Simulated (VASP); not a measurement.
The system is AgF.

```
Ag F
1.0
     0.00000    2.56534    2.67418
     2.56534    0.00000    2.67418
     2.56534    2.56534    0.00000
Ag F
1 1
Direct
  0.00000 0.00000 0.00000
  0.25000 0.25000 0.25000
```

This cell differs from its parent crystal: biaxial xy strain -4.1%.

Base run:

- Program: VASP 6.6.1
- Functional: r2SCAN
- Potentials or basis: VASP PAW PBE potentials, release 64 (Ag, F)
- Cutoff: 660 eV
- k mesh: 8 × 8 × 8
- Occupations: fermi-dirac, width 0.02 eV
- Spin: no spin polarisation

Its results: band gap on the k mesh 0.06 eV; pressure 5.0 GPa.

Task: The run is repeated on the same cell with these changes: functional from r2SCAN to PBE; cutoff from 660 eV to 600 eV. What comes out?

Result: Band gap on the k mesh zero (filled and empty bands touch); pressure 7.9 GPa.

Caveats: the cell stands under pressure; the structure was generated, so it needn't be the stable form of AgF; semilocal functionals underestimate gaps, and a narrow one can read as zero; the PAW data sets were made with another functional, which shifts forces and pressure a little (at least some runs).

Wall time of the runs with 2 atoms in the input: PBE single point, 35 s on one MPI rank of Intel Xeon 8481C; r2SCAN single point, 3.3 min on one MPI rank of Intel Xeon (Emerald Rapids). Launch command: `mpirun -np 1 vasp_std > vasp.out`. The times give a sense of scale, and aren't a controlled comparison. The hosts were shared, so the times are rough.
